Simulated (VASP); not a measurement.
# Cl2 in VASP: single point with PBE+D3(BJ)

Aim: the single point of Cl2 with PBE+D3(BJ).

Program: VASP 6.6.1. These are calculated values, not measurements. Logs are shortened: lines on timing, memory, paths and dates and some standing lists are left out, and cuts for length are marked.

### 1 The cell of the first run

The cell holds a molecule_in_box, 2 atoms: a = 11.000 Å, b = 11.500 Å, c = 12.000 Å, α = 90.00°, β = 90.00°, γ = 90.00°.

### 2 Single point, PBE+D3(BJ)

Input file INCAR:

```
SYSTEM = Cl
PREC = Accurate
ENCUT = 400
EDIFF = 1E-6
ISMEAR = 0
SIGMA = 0.01
LREAL = .False.
LASPH = .True.
NELM = 120
ALGO = Normal
ISIF = 2
LWAVE = .False.
LCHARG = .False.
GGA = PE
IVDW = 12
NBANDS = 14
GGA_COMPAT = .False.
NELMDL = -8
```

Input file KPOINTS:

```
regular mesh
0
Gamma
  1 1 1
  0 0 0
```

Input file POSCAR:

```
Cl
1.0
   11.0000000000      0.0000000000      0.0000000000
    0.0000000000     11.5000000000      0.0000000000
    0.0000000000      0.0000000000     12.0000000000
Cl
2
Direct
    0.5000000000      0.5000000000      0.4165179765
    0.5000000000      0.5000000000      0.5834820235
```

Potentials or basis: VASP PAW PBE potentials, release 64 (Cl).

Launch:

```sh
$ cat potpaw_PBE.64/Cl/POTCAR > POTCAR
$ mpirun -np 1 vasp_gam > vasp.out
```

OUTCAR:

```text
SYSTEM = Cl
   PREC = Accurate
   ENCUT = 400
   EDIFF = 1E-6
   ISMEAR = 0
   LREAL = .False.
   LASPH = .True.
   NELM = 120
   ISIF = 2
   GGA = PE
   IVDW = 12
   NELMDL = -8
 IVDW          = 12

 ion  position               nearest neighbor table
   1  0.500  0.500  0.417-   2 2.00
   2  0.500  0.500  0.583-   1 2.00

  LATTYP: Found a simple orthorhombic cell.
 ALAT       =    11.0000000000
 B/A-ratio  =     1.0454545455
 C/A-ratio  =     1.0909090909

  Lattice vectors:

 A1 = (  11.0000000000,   0.0000000000,   0.0000000000)
 A2 = (   0.0000000000,  11.5000000000,   0.0000000000)
 A3 = (   0.0000000000,   0.0000000000,  12.0000000000)

Analysis of symmetry for initial positions (statically):
=====================================================================
 Subroutine PRICEL returns:
 Original cell was already a primitive cell.

 Routine SETGRP: Setting up the symmetry group for a
 simple orthorhombic supercell.

 Subroutine GETGRP returns: Found  8 space group operations
 (whereof  8 operations were pure point group operations)
 out of a pool of  8 trial point group operations.

The static configuration has the point symmetry D_2h.

Analysis of symmetry for dynamics (positions and initial velocities):
=====================================================================
 Subroutine PRICEL returns:
 Original cell was already a primitive cell.

 Routine SETGRP: Setting up the symmetry group for a
 simple orthorhombic supercell.

 Subroutine GETGRP returns: Found  8 space group operations
 (whereof  8 operations were pure point group operations)
 out of a pool of  8 trial point group operations.

The dynamic configuration has the point symmetry D_2h.

 Subroutine INISYM returns: Found  8 space group operations
 (whereof  8 operations are pure point group operations),
 and found     1 'primitive' translations

----------------------------------------------------------------------------------------

                                     Primitive cell

  volume of cell :    1518.0000

  direct lattice vectors                    reciprocal lattice vectors
    11.000000000  0.000000000  0.000000000     0.090909091  0.000000000  0.000000000
     0.000000000 11.500000000  0.000000000     0.000000000  0.086956522  0.000000000
     0.000000000  0.000000000 12.000000000     0.000000000  0.000000000  0.083333333

  length of vectors
    11.000000000 11.500000000 12.000000000     0.090909091  0.086956522  0.083333333

  position of ions in fractional coordinates (direct lattice)
     0.500000000  0.500000000  0.416517977
     0.500000000  0.500000000  0.583482023

  ion indices of the primitive-cell ions
   primitive index   ion index
                 1           1
                 2           2

----------------------------------------------------------------------------------------

 KPOINTS: regular mesh

Automatic generation of k-mesh.
 Grid dimensions read from file:
 generate k-points for:    1    1    1

 Generating k-lattice:

  Cartesian coordinates                     Fractional coordinates (reciprocal lattice)
     0.090909091  0.000000000  0.000000000     1.000000000  0.000000000  0.000000000
     0.000000000  0.086956522  0.000000000     0.000000000  1.000000000  0.000000000
     0.000000000  0.000000000  0.083333333     0.000000000  0.000000000  1.000000000

  Length of vectors
     0.090909091  0.086956522  0.083333333

  Shift w.r.t. Gamma in fractional coordinates (k-lattice)
     0.000000000  0.000000000  0.000000000

 Subroutine IBZKPT returns following result:
 ===========================================

 Found      1 irreducible k-points:

 Following reciprocal coordinates:
            Coordinates               Weight
  0.000000  0.000000  0.000000      1.000000
   k-points           NKPTS =      1   k-points in BZ     NKDIM =      1   number of bands    NBANDS=     14
   number of dos      NEDOS =    301   number of ions     NIONS =      2
   total plane-waves  NPLWV = 460800
   dimension x,y,z NGX =    72 NGY =   80 NGZ =   80
   dimension x,y,z NGXF=   144 NGYF=  160 NGZF=  160
   ions per type =               2
   NGX,Y,Z   is equivalent  to a cutoff of  10.88, 11.56, 11.08 a.u.
   NGXF,Y,Z  is equivalent  to a cutoff of  21.76, 23.13, 22.17 a.u.
 SYSTEM =  Cl
   PREC   = accura    normal or accurate (medium, high low for compatibility)
   ISTART =      0    job   : 0-new  1-cont  2-samecut
   ICHARG =      2    charge: 1-file 2-atom 10-const
   ISPIN  =      1    spin polarized calculation?
   LNONCOLLINEAR =      F non collinear calculations
   LSORBIT =      F    spin-orbit coupling
   LASPH  =      T    aspherical Exc in radial PAW
   ENCUT  =  400.0 eV  29.40 Ry    5.42 a.u.  17.94 18.75 19.57*2*pi/ulx,y,z
   NELM   =    120;   NELMIN=  2; NELMDL= -8     # of ELM steps
   EDIFF  = 0.1E-05   stopping-criterion for ELM
   LREAL  =      F    real-space projection
   EDIFFG = 0.1E-04   stopping-criterion for IOM
   NSW    =      0    number of steps for IOM
   IBRION =     -1    ionic relax: 0-MD 1-quasi-New 2-CG
   NFREE  =      0    steps in history (QN), initial steepest desc. (CG)
   ISIF   =      2    stress and relaxation
   ISYM   =      2    0-nonsym 1-usesym 2-fastsym
   POTIM  = 0.5000    time-step for ionic-motion
   TEBEG  =    0.0;   TEEND  =   0.0 temperature during run
   PSTRESS=    0.0 pullay stress
   NELECT =      14.0000    total number of electrons
   NUPDOWN=      -1.0000    fix difference up-down
   EMIN   =  10.00;   EMAX   =-10.00  energy-range for DOS
   EFERMI =   0.00;   METHOD = LEGACY
   ISMEAR =     0;   SIGMA  =   0.01  broadening in eV -4-tet -1-fermi 0-gaus
   EFERMI_NEDOS =   21; number of points for ismear=-14 and -15
   IALGO  =     38    algorithm
   IMIX   =      4    mixing-type and parameters
     AMIX     =   0.40;   BMIX     =  1.00
     AMIX_MAG =   1.60;   BMIX_MAG =  1.00
  volume/ion in A,a.u.               =     759.00      5121.98
  Fermi-wavevector in a.u.,A,eV,Ry     =   0.343316  0.648772  1.603659  0.117866
  Thomas-Fermi vector in A             =   1.249398
   LORBIT       =      0    0 simple, 1 ext, 2 COOP (PROOUT), +10 PAW based schemes
   GGA     = PE    functional components
   LHFCALC =     F    Hartree Fock is set to
   AEXX    =    0.0000 exact exchange contribution
   IVDW    =    12    specifies the selected vdW correction
   LEPSILON=     F    determine dielectric tensor
   LRPA    =     F    only Hartree local field effects (RPA)
 non-spin polarized calculation
 Gauss-broadening in eV      SIGMA  =   0.01
  energy-cutoff  :      400.00
  volume of cell :     1518.00
 maximum number of plane-waves:     13783
 NGX is ok and might be reduce to    70

 number of electron      13.9999992 magnetization

 Free energy of the ion-electron system (eV)
  ---------------------------------------------------
  ext. energy  EPLUGINS =         0.00000000
  ---------------------------------------------------
  free energy    TOTEN  =        -3.59742063 eV

  energy without entropy =       -3.59742063  energy(sigma->0) =       -3.59742063

 E-fermi :  -6.9730     XC(G=0):  -0.6354

 val. band max:       -7.0794872009   @ k =   0.0000   0.0000   0.0000
 cond. band min:      -4.0816020867   @ k =   0.0000   0.0000   0.0000
 fundamental gap:      2.9978851142
 Fermi energy:        -6.9729909296

 k-point     1 :       0.0000    0.0000    0.0000
  band No.  band energies     occupation
      1     -23.2341      2.00000
      2     -19.0799      2.00000
      3     -11.7098      2.00000
      4      -9.6900      2.00000
      5      -9.6900      2.00000
      6      -7.0795      2.00000
      7      -7.0795      2.00000
      8      -4.0816      0.00000
      9      -0.3230      0.00000
     10       0.7449      0.00000
     11       0.8024      0.00000
     12       0.9033      0.00000
     13       0.9856      0.00000
     14       1.0513      0.00000

------------------------ aborting loop because EDIFF is reached ----------------------------------------

 Edisp (eV)   -0.02858

 E8    (eV) :    -0.0110

  FORCE on cell =-STRESS in cart. coord.  units (eV):
  Direction    XX          YY          ZZ          XY          YZ          ZX
  --------------------------------------------------------------------------------------
  -------------------------------------------------------------------------------------
  Total      -0.02253    -0.02221    -0.39976    -0.00000     0.00000     0.00000
  in kB      -0.02378    -0.02344    -0.42193    -0.00000     0.00000     0.00000
  external pressure =       -0.16 kB  Pullay stress =        0.00 kB

 VOLUME and BASIS-vectors are now :
 -----------------------------------------------------------------------------
  energy-cutoff  :      400.00
  volume of cell :     1518.00
      direct lattice vectors                 reciprocal lattice vectors
    11.000000000  0.000000000  0.000000000     0.090909091  0.000000000  0.000000000
     0.000000000 11.500000000  0.000000000     0.000000000  0.086956522  0.000000000
     0.000000000  0.000000000 12.000000000     0.000000000  0.000000000  0.083333333

 POSITION                                       TOTAL-FORCE (eV/Angst)
 -----------------------------------------------------------------------------------
      5.50000      5.75000      4.99822         0.000000      0.000000      0.185213
      5.50000      5.75000      7.00178         0.000000      0.000000     -0.185213
 -----------------------------------------------------------------------------------
    total drift:                                0.000000      0.000000      0.000000

  FREE ENERGIE OF THE ION-ELECTRON SYSTEM (eV)
  ---------------------------------------------------
  free  energy   TOTEN  =        -3.6260001536 eV

  energy  without entropy=       -3.6260001536  energy(sigma->0) =       -3.62600015
```

It took 73 s on 1 thread of Intel Xeon 8481C, shared host; peak memory 0.79 GiB.

What came out:

* Free energy: -3.6260 eV
* Largest force: 0.185 eV/Å
* Gap between the frontier levels: 3.00 eV
* Dispersion energy per atom: -0.014 eV

Forces in eV/Å, atoms in the order of the input:
```
Cl   0.000  0.000  0.185
Cl   0.000  0.000 -0.185
```
